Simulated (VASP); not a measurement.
# TiWN2 (P-6m2) in VASP: single point with PBE

Aim: the single point of TiWN2 with PBE.

All numbers are computed with VASP 6.6.1; they aren't measurements. Logs are shortened: lines on timing, memory, paths and dates and some standing lists are left out, and cuts for length are marked.

## 1. The cell of the first run

It takes space group P-6m2 (No. 187, hexagonal). Conventional cell: a = 2.869 Å, b = 2.869 Å, c = 5.623 Å, α = 90.00°, β = 90.00°, γ = 120.00°. Within 2.9 Å of Ti (site symmetry -6m2) lie 6 N at 2.20 Å and 2 W at 2.81 Å and 6 Ti at 2.87 Å. W (site symmetry -6m2) has 6 N at 2.14 Å and 2 Ti at 2.81 Å and 6 W at 2.87 Å within 2.9 Å. Within 3.0 Å of N (site symmetry 3m) lie 3 W at 2.14 Å and 3 Ti at 2.20 Å and 8 N at 2.72 to 2.90 Å.

## 2. Single point, PBE

The input, INCAR:

```
SYSTEM = TiWN2
PREC = Accurate
ENCUT = 1330
EDIFF = 1E-6
ISMEAR = 0
SIGMA = 0.2
LREAL = .FALSE.
LASPH = .TRUE.
NELM = 120
ALGO = Normal
ISIF = 2
LWAVE = .FALSE.
LCHARG = .TRUE.
GGA = PE
LELF = .TRUE.
LVHAR = .TRUE.
NBANDS = 46
GGA_COMPAT = .FALSE.
```

The input, KPOINTS:

```
Automatic mesh
0
G
  8 4 4
  0 0 0
```

The input, POSCAR:

```
TiWN2
1.0
    2.8689499000      0.0000000000      0.0000000000
    0.0000000001      4.9691669911      0.0000000000
    0.0000000000      0.0000000000      5.6229639453
Ti W N
2 2 4
Direct
    0.0000000000      0.3333333333      0.5000000000
    0.5000000000      0.8333333333      0.5000000000
    0.0000000000      0.3333333333      0.0000000000
    0.5000000000      0.8333333333      0.0000000000
    0.5000000000      0.5000000000      0.7582345735
    0.0000000000      0.0000000000      0.7582345735
    0.5000000000      0.5000000000      0.2417654265
    0.0000000000      0.0000000000      0.2417654265
```

Potentials or basis: VASP PAW PBE potentials, release 64 (Ti_sv, W_sv, N_h).

Command:

```sh
> cat potpaw_PBE.64/Ti_sv/POTCAR potpaw_PBE.64/W_sv/POTCAR potpaw_PBE.64/N_h/POTCAR > POTCAR
> mpirun -np 1 vasp_std > vasp.out
```

OUTCAR:

```text
SYSTEM = TiWN2
   PREC = Accurate
   ENCUT = 1330
   EDIFF = 1E-6
   ISMEAR = 0
   LREAL = .FALSE.
   LASPH = .TRUE.
   NELM = 120
   ISIF = 2
   GGA = PE

 ion  position               nearest neighbor table
   1  0.000  0.333  0.500-   6 2.20   8 2.20   5 2.20   7 2.20   7 2.20   5 2.20   3 2.81   3 2.81
                             2 2.87   2 2.87   2 2.87   2 2.87
   2  0.500  0.833  0.500-   5 2.20   7 2.20   6 2.20   8 2.20   6 2.20   8 2.20   4 2.81   4 2.81
                             1 2.87   1 2.87   1 2.87   1 2.87
   3  0.000  0.333  0.000-   6 2.14   8 2.14   5 2.14   7 2.14   7 2.14   5 2.14   1 2.81   1 2.81
                             4 2.87   4 2.87   4 2.87   4 2.87
   4  0.500  0.833  0.000-   5 2.14   7 2.14   6 2.14   8 2.14   6 2.14   8 2.14   2 2.81   2 2.81
                             3 2.87   3 2.87   3 2.87   3 2.87
   5  0.500  0.500  0.758-   4 2.14   3 2.14   3 2.14   2 2.20   1 2.20   1 2.20
   6  0.000  0.000  0.758-   3 2.14   4 2.14   4 2.14   1 2.20   2 2.20   2 2.20
   7  0.500  0.500  0.242-   4 2.14   3 2.14   3 2.14   2 2.20   1 2.20   1 2.20
   8  0.000  0.000  0.242-   3 2.14   4 2.14   4 2.14   1 2.20   2 2.20   2 2.20

  LATTYP: Found a simple orthorhombic cell.
 ALAT       =     2.8689499000
 B/A-ratio  =     1.7320508075
 C/A-ratio  =     1.9599380056

  Lattice vectors:

 A1 = (   2.8689499000,   0.0000000000,   0.0000000000)
 A2 = (   0.0000000001,   4.9691669911,   0.0000000000)
 A3 = (   0.0000000000,   0.0000000000,   5.6229639453)

Analysis of symmetry for initial positions (statically):
=====================================================================
 Subroutine PRICEL returns following result:

  LATTYP: Found a hexagonal cell.
 ALAT       =     2.8689499000
 C/A-ratio  =     1.9599380056

  Lattice vectors:

 A1 = (  -2.8689499000,   0.0000000000,   0.0000000000)
 A2 = (   1.4344749500,  -2.4845834956,   0.0000000000)
 A3 = (   0.0000000000,   0.0000000000,   5.6229639453)

   2 primitive cells build up your supercell.

 Routine SETGRP: Setting up the symmetry group for a
 simple orthorhombic supercell.

 Subroutine GETGRP returns: Found  4 space group operations
 (whereof  4 operations were pure point group operations)
 out of a pool of  8 trial point group operations.

The static configuration has the point symmetry C_2v.

Analysis of symmetry for dynamics (positions and initial velocities):
=====================================================================
 Subroutine PRICEL returns following result:

  LATTYP: Found a hexagonal cell.
 ALAT       =     2.8689499000
 C/A-ratio  =     1.9599380056

  Lattice vectors:

 A1 = (  -2.8689499000,   0.0000000000,   0.0000000000)
 A2 = (   1.4344749500,  -2.4845834956,   0.0000000000)
 A3 = (   0.0000000000,   0.0000000000,   5.6229639453)

   2 primitive cells build up your supercell.

 Routine SETGRP: Setting up the symmetry group for a
 simple orthorhombic supercell.

 Subroutine GETGRP returns: Found  4 space group operations
 (whereof  4 operations were pure point group operations)
 out of a pool of  8 trial point group operations.

The dynamic configuration has the point symmetry C_2v.

 Subroutine INISYM returns: Found  4 space group operations
 (whereof  4 operations are pure point group operations),
 and found     2 'primitive' translations

----------------------------------------------------------------------------------------

                                     Primitive cell

  volume of cell :      40.0813

  direct lattice vectors                    reciprocal lattice vectors
    -2.868949900  0.000000000  0.000000000    -0.348559590 -0.201240973  0.000000000
     1.434474950 -2.484583496  0.000000000    -0.000000000 -0.402481946  0.000000000
     0.000000000  0.000000000  5.622963945     0.000000000  0.000000000  0.177842150

  length of vectors
     2.868949900  2.868949900  5.622963945     0.402481946  0.402481946  0.177842150

  position of ions in fractional coordinates (direct lattice)
     0.666666667  0.333333333  0.500000000
     0.666666667  0.333333333  0.000000000
     0.000000000  0.000000000  0.758234573
     0.000000000  0.000000000  0.241765427

  ion indices of the primitive-cell ions
   primitive index   ion index
                 1           1
                 2           3
                 3           6
                 4           8

----------------------------------------------------------------------------------------

 KPOINTS: Automatic mesh

Automatic generation of k-mesh.
 Grid dimensions read from file:
 generate k-points for:    8    4    4

 Generating k-lattice:

  Cartesian coordinates                     Fractional coordinates (reciprocal lattice)
     0.043569949 -0.000000000  0.000000000     0.125000000  0.000000000  0.000000000
     0.000000000  0.050310243  0.000000000     0.000000000  0.250000000  0.000000000
     0.000000000  0.000000000  0.044460538     0.000000000  0.000000000  0.250000000

  Length of vectors
     0.043569949  0.050310243  0.044460538

  Shift w.r.t. Gamma in fractional coordinates (k-lattice)
     0.000000000  0.000000000  0.000000000

 Subroutine IBZKPT returns following result:
 ===========================================

 Found     45 irreducible k-points:

 Following reciprocal coordinates:
            Coordinates               Weight
  0.000000  0.000000  0.000000      1.000000
  0.125000 -0.000000  0.000000      2.000000
  0.250000 -0.000000  0.000000      2.000000
  0.375000  0.000000  0.000000      2.000000
  0.500000 -0.000000  0.000000      1.000000
  0.000000  0.250000  0.000000      2.000000
[... 16 lines left out ...]
  0.250000  0.250000  0.250000      8.000000
  0.375000  0.250000  0.250000      8.000000
 [... further k-points ...]
   k-points           NKPTS =     45   k-points in BZ     NKDIM =     45   number of bands    NBANDS=     46
   number of dos      NEDOS =    301   number of ions     NIONS =      8
   total plane-waves  NPLWV = 151200
   dimension x,y,z NGX =    36 NGY =   60 NGZ =   70
   dimension x,y,z NGXF=    72 NGYF=  120 NGZF=  140
   ions per type =               2   2   4
   NGX,Y,Z   is equivalent  to a cutoff of  20.86, 20.07, 20.70 a.u.
   NGXF,Y,Z  is equivalent  to a cutoff of  41.72, 40.15, 41.39 a.u.
 SYSTEM =  TiWN2
   PREC   = accura    normal or accurate (medium, high low for compatibility)
   ISTART =      0    job   : 0-new  1-cont  2-samecut
   ICHARG =      2    charge: 1-file 2-atom 10-const
   ISPIN  =      1    spin polarized calculation?
   LNONCOLLINEAR =      F non collinear calculations
   LSORBIT =      F    spin-orbit coupling
   LASPH  =      T    aspherical Exc in radial PAW
   ENCUT  = 1330.0 eV  97.75 Ry    9.89 a.u.   8.53 14.78 16.72*2*pi/ulx,y,z
   NELM   =    120;   NELMIN=  2; NELMDL= -5     # of ELM steps
   EDIFF  = 0.1E-05   stopping-criterion for ELM
   LREAL  =      F    real-space projection
   EDIFFG = 0.1E-04   stopping-criterion for IOM
   NSW    =      0    number of steps for IOM
   IBRION =     -1    ionic relax: 0-MD 1-quasi-New 2-CG
   NFREE  =      0    steps in history (QN), initial steepest desc. (CG)
   ISIF   =      2    stress and relaxation
   ISYM   =      2    0-nonsym 1-usesym 2-fastsym
   POTIM  = 0.5000    time-step for ionic-motion
   TEBEG  =    0.0;   TEEND  =   0.0 temperature during run
   PSTRESS=    0.0 pullay stress
   NELECT =      72.0000    total number of electrons
   NUPDOWN=      -1.0000    fix difference up-down
   EMIN   =  10.00;   EMAX   =-10.00  energy-range for DOS
   EFERMI =   0.00;   METHOD = LEGACY
   ISMEAR =     0;   SIGMA  =   0.20  broadening in eV -4-tet -1-fermi 0-gaus
   EFERMI_NEDOS =   21; number of points for ismear=-14 and -15
   IALGO  =     38    algorithm
   IMIX   =      4    mixing-type and parameters
     AMIX     =   0.40;   BMIX     =  1.00
     AMIX_MAG =   1.60;   BMIX_MAG =  1.00
  volume/ion in A,a.u.               =      10.02        67.62
  Fermi-wavevector in a.u.,A,eV,Ry     =   1.579532  2.984882 33.945458  2.494921
  Thomas-Fermi vector in A             =   2.679897
   LORBIT       =      0    0 simple, 1 ext, 2 COOP (PROOUT), +10 PAW based schemes
   GGA     = PE    functional components
   LHFCALC =     F    Hartree Fock is set to
   AEXX    =    0.0000 exact exchange contribution
   IVDW    =     0    specifies the selected vdW correction
   LEPSILON=     F    determine dielectric tensor
   LRPA    =     F    only Hartree local field effects (RPA)
 non-spin polarized calculation
 Gauss-broadening in eV      SIGMA  =   0.20
  energy-cutoff  :     1330.00
  volume of cell :       80.16
 maximum number of plane-waves:      8876
 NGX is ok and might be reduce to    36
   NGX = 17   NGY = 29   NGZ = 33

 number of electron      72.0000001 magnetization

 Free energy of the ion-electron system (eV)
  ---------------------------------------------------
  ext. energy  EPLUGINS =         0.00000000
  ---------------------------------------------------
  free energy    TOTEN  =       -82.98283779 eV

  energy without entropy =      -82.94988620  energy(sigma->0) =      -82.96636200

 E-fermi :  12.0279     XC(G=0): -13.4061

 val. band max:       12.0175797741   @ k =   0.1250  -0.0000   0.2500
 cond. band min:      12.0743597609   @ k =   0.3750   0.0000   0.2500
 fundamental gap:      0.0567799868
 Fermi energy:        12.0279367972

 k-point     1 :       0.0000    0.0000    0.0000
  band No.  band energies     occupation
      1     -63.6201      2.00000
      2     -63.5513      2.00000
      3     -45.1040      2.00000
      4     -45.0034      2.00000
      5     -28.3378      2.00000
      6     -28.0270      2.00000
[... 38 lines left out ...]
     45      14.9092      0.00000
     46      15.0090      0.00000

 k-point     2 :       0.1250   -0.0000    0.0000
  band No.  band energies     occupation
      1     -63.6124      2.00000
      2     -63.5489      2.00000
      3     -45.0929      2.00000
      4     -44.9999      2.00000
      5     -28.2955      2.00000
      6     -28.0071      2.00000
[... 1070 lines left out ...]
 k-point    24 :       0.3750    0.2500    0.2500
  band No.  band energies     occupation
      1     -63.5657      2.00000
      2     -63.5470      2.00000
      3     -45.0247      2.00000
      4     -44.9973      2.00000
      5     -28.2400      2.00000
      6     -28.1415      2.00000
[... 38 lines left out ...]
     45      15.2341      0.00000
     46      15.3663      0.00000

 [... further k-points ...]

------------------------ aborting loop because EDIFF is reached ----------------------------------------

  FORCE on cell =-STRESS in cart. coord.  units (eV):
  Direction    XX          YY          ZZ          XY          YZ          ZX
  --------------------------------------------------------------------------------------
  -------------------------------------------------------------------------------------
  Total        0.5131718      0.5974690      0.5878108      0.0000000      0.0000000      0.0000000
  in kB       10.2565543     11.9413694     11.7483334      0.0000000      0.0000000      0.0000000
  external PRESSURE =      11.3154190 kB  Pullay stress =       0.0000000 kB

 VOLUME and BASIS-vectors are now :
 -----------------------------------------------------------------------------
  energy-cutoff  :     1330.00
  volume of cell :       80.16
      direct lattice vectors                 reciprocal lattice vectors
     2.868949900  0.000000000  0.000000000     0.348559590 -0.000000000  0.000000000
     0.000000000  4.969166991  0.000000000     0.000000000  0.201240973  0.000000000
     0.000000000  0.000000000  5.622963945     0.000000000  0.000000000  0.177842150

 POSITION                                       TOTAL-FORCE (eV/Angst)
 -----------------------------------------------------------------------------------
      0.00000      1.65639      2.81148         0.000000      0.007522      0.000000
      1.43447      4.14097      2.81148         0.000000      0.007522     -0.000000
      0.00000      1.65639      0.00000        -0.000000     -0.006440      0.000000
      1.43447      4.14097      0.00000        -0.000000     -0.006440     -0.000000
      1.43447      2.48458      4.26353        -0.000000     -0.000541     -0.072950
      0.00000      0.00000      4.26353        -0.000000     -0.000541     -0.072950
      1.43447      2.48458      1.35944        -0.000000     -0.000541      0.072950
      0.00000      0.00000      1.35944        -0.000000     -0.000541      0.072950
 -----------------------------------------------------------------------------------
    total drift:                               -0.000000     -0.000007      0.000000

  FREE ENERGIE OF THE ION-ELECTRON SYSTEM (eV)
  ---------------------------------------------------
  free  energy   TOTEN  =       -82.9828377900 eV

  energy  without entropy=      -82.9498862047  energy(sigma->0) =      -82.96636200
```

It took 7.6 min on 1 thread of Intel Xeon Platinum 8488C (Sapphire Rapids), shared host; peak memory 0.77 GiB.

Results:

```yaml
Free_energy: -82.9828 eV
Pressure: 1.1 GPa
Largest_force: 0.073 eV/Å
Band_gap_on_the_k_mesh: zero (bands 36 and 37 overlap by 0.66 eV)
```

Forces on the atoms (eV/Å):
```
Ti   0.000  0.008  0.000
Ti   0.000  0.008  0.000
W    0.000 -0.006  0.000
W    0.000 -0.006  0.000
N    0.000 -0.001 -0.073
N    0.000 -0.001 -0.073
N    0.000 -0.001  0.073
N    0.000 -0.001  0.073
```

Caveat: spin-orbit coupling is left out, which moves the levels of the heavy elements.

The gap in the log of VASP goes by the Fermi energy; the results here count the filled bands.